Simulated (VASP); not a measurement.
# Hf: single point with LDA

The system is Hf.

```
Hf
1.0
     3.12093    0.00000    0.00000
    -1.56046    2.70280    0.00000
     0.00000    0.00000    4.93869
Hf
2
Cartesian
  0.0000 1.8019 1.2347
  1.5605 0.9009 3.7040
```

- Program: VASP 6.6.1
- Task: single point
- Functional: LDA
- Potentials or basis: VASP PAW LDA potentials, release 64 (Hf_pv)
- Cutoff: 500 eV
- k mesh: 15 × 15 × 8
- Occupations: gaussian, width 0.1 eV
- Spin: no spin polarisation
- Dipole correction: no
- Further INCAR settings: ALGO = Normal; EDIFF = 1e-06; NBANDS = 17

```
Pressure               : 0.1 GPa
Band gap on the k mesh : zero (bands 10 and 11 overlap by 1.54 eV)
```

Levels at points of the mesh, in eV from the Fermi level:
| k point | band 6 | band 7 | band 8 | band 9 | band 10 | band 11 | band 12 | band 13 | band 14 | band 15 |
| --- | --- | --- | --- | --- | --- | --- | --- | --- | --- | --- |
| (0.00, 0.00, 0.00) | -29.81 | -7.57 | -3.95 | 1.06 | 1.11 | 1.11 | 1.41 | 2.00 | 2.00 | 2.68 |
| (0.00, 0.00, 0.50) | -29.89 | -5.45 | -5.45 | 0.10 | 0.10 | 0.99 | 0.99 | 0.99 | 0.99 | 5.05 |

It took 54 s on 1 thread of Intel Xeon 8481C, with other jobs on the host, peak memory 0.19 GiB.

Caveat: spin-orbit coupling is left out, which moves the levels of the heavy elements.
